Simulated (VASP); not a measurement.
A run of VASP 6.6.1 is set up as follows.

INCAR

```
SYSTEM = CmTe
ALGO = Normal
EDIFF = 1E-6
ENCUT = 520
GGA = PE
ISIF = 2
ISMEAR = 0
ISPIN = 2
LASPH = .True.
LCHARG = .True.
LELF = .True.
LMAXMIX = 6
LORBIT = 11
LREAL = .False.
LVHAR = .True.
LWAVE = .False.
MAGMOM = 7 0
NBANDS = 23
NELM = 150
PREC = Accurate
SIGMA = 0.05
```

Contents of KPOINTS:

```
k-points
0
Gamma
  6 6 6
  0 0 0
```

The input POSCAR:

```
CmTe
1.0
    0.0000000000      3.2373614874      3.2373614874
    3.2373614874      0.0000000000      3.2373614874
    3.2373614874      3.2373614874      0.0000000000
Cm Te
1 1
Direct
    0.5000000000      0.5000000000      0.5000000000
    0.0000000000      0.0000000000      0.0000000000
```

Potentials or basis: VASP PAW PBE potentials, release 64 (Cm, Te).

Run with:

```sh
$ cat potpaw_PBE.64/Cm/POTCAR potpaw_PBE.64/Te/POTCAR > POTCAR
$ mpirun -np 1 vasp_std > vasp.out
```

(1) What does it give for the pressure?

(2) Estimate the net moment.

Results:

(1) -4.7 GPa.

(2) 6.72 μB per cell.

Caveat: the magnetic or orbital state may not be the lowest; the cell stands under tension.

Timing: the PBE single point behind this (2 atoms in its input) took 2 min of wall time on one MPI rank of Intel Xeon Platinum 8375C (Ice Lake). The host was shared, so the time is rough.
